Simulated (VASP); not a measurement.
PtSe: single point with PBE+U

PtSe:

```xyz
2
Lattice="3.7019 0.0000 0.0000 -1.8509 3.2059 0.0000 0.0000 0.0000 3.6128" Properties=species:S:1:pos:R:3 pbc="T T T"
Pt    0.0000    0.0000    0.0000
Se    1.8509    1.0686    1.8064
```

```yaml
Program: VASP 6.6.1
Task: single point
Functional: PBE
Potentials_or_basis: VASP PAW PBE potentials, release 64 (Pt, Se)
Cutoff: 500 eV
k_mesh: 6 × 6 × 5
Occupations: gaussian, width 0.05 eV
Spin: collinear spin, zero start
Starting_moments: "[0.0, 0.0] μB"
Hubbard_terms: Pt d U = 1.0 eV
```

```json
{"Pressure": "-12.0 GPa", "Band gap on the k mesh": "zero (filled and empty bands overlap)", "Net moment": "0.00 μB per cell", "Valence electrons inside the program's atomic spheres": "Pt 8.98; Se 3.62"}
```

Stress tensor (GPa, compression positive):
```
-10.35   0.00   0.00
  0.00 -10.35   0.00
  0.00   0.00 -15.30
```

Levels at points of the mesh, in eV from the Fermi level:
Spin up:
```
           k point  band 6  band 7  band 8  band 9  band 10  band 11
(0.00, 0.00, 0.00)   -1.98   -1.90    0.07    0.66     0.66     7.49
(0.50, 0.00, 0.00)   -2.15   -1.33   -1.13    1.30     2.84     6.14
```
Spin down:
| k point | band 4 | band 5 | band 6 | band 7 | band 8 | band 9 | band 10 | band 11 | band 12 | band 13 |
| --- | --- | --- | --- | --- | --- | --- | --- | --- | --- | --- |
| (0.00, 0.00, 0.00) | -3.46 | -1.98 | -1.98 | -1.90 | 0.07 | 0.66 | 0.66 | 7.49 | 7.90 | 7.90 |
| (0.50, 0.00, 0.00) | -3.17 | -2.54 | -2.15 | -1.33 | -1.13 | 1.30 | 2.84 | 6.14 | 8.69 | 9.17 |

Eigenvalues of the final occupation matrices:
```csv
site,spin,trace,eigenvalues
site 1 d,1,4.12,0.76 0.76 0.85 0.85 0.91
site 1 d,2,4.12,0.76 0.76 0.85 0.85 0.91
```

It took 21 s on 1 thread of Intel Xeon 8481C (shared host), peak memory 0.19 GiB.

Caveat: the cell stands under tension; spin-orbit coupling is left out, which moves the levels of the heavy elements.
